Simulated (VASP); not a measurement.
Here is a VASP 6.6.1 calculation.

File INCAR:

```
SYSTEM = CmSb
ALGO     = Normal         ! electronic algorithm
EDIFF    = 1E-7           ! SCF threshold, eV
ENCUT    = 520            ! plane-wave cutoff, eV
GGA      = PE             ! functional
ISIF     = 2              ! what is computed and relaxed
ISMEAR   = 0              ! smearing method
ISPIN    = 2              ! spin polarisation
LASPH    = .True.         ! aspherical terms in the spheres
LCHARG   = .False.        ! write CHGCAR
LMAXMIX  = 6              ! l up to which the mixer works
LORBIT   = 11             ! projections on sites
LREAL    = .False.        ! projectors in reciprocal space
LWAVE    = .False.        ! write WAVECAR
MAGMOM   = 7.47 0         ! initial moments
NBANDS   = 22             ! bands
NELM     = 150            ! most SCF steps
PREC     = Accurate       ! precision mode
SIGMA    = 0.05           ! smearing width, eV
```

KPOINTS

```
k-points
0
Gamma
  10 10 10
  0 0 0
```

File POSCAR:

```
CmSb
1.0
    2.2317106003      1.2884787158      3.6544312781
   -2.2317106003      1.2884787158      3.6544312781
    0.0000000000     -2.5769574317      3.6544312781
Cm Sb
1 1
Direct
    0.5000000000      0.5000000000      0.5000000000
    0.0000000000      0.0000000000      0.0000000000
```

Potentials or basis: VASP PAW PBE potentials, release 64 (Cm, Sb).

Command:

```sh
$ cat potpaw_PBE.64/Cm/POTCAR potpaw_PBE.64/Sb/POTCAR > POTCAR
$ mpirun -np 1 vasp_std > vasp.out
```

**Question.** Estimate the site moments.

**Answer.** Cm +6.75; Sb -0.08 μB.

**Question.** What does it give for the band gap on the k mesh?

**Answer.** Zero (filled and empty bands overlap).

Stress tensor (GPa, compression positive):
```
-0.36  0.00  0.00
 0.00 -0.36  0.00
 0.00  0.00 -0.47
```

Caveat: the magnetic or orbital state may not be the lowest; spin-orbit coupling is left out, which moves the levels of the heavy elements.

The PBE single point behind this (2 atoms in its input) needed 15 min of wall time on one MPI rank of AMD EPYC 7R13 (Zen 3). The host was shared with other jobs, which can slow a run.
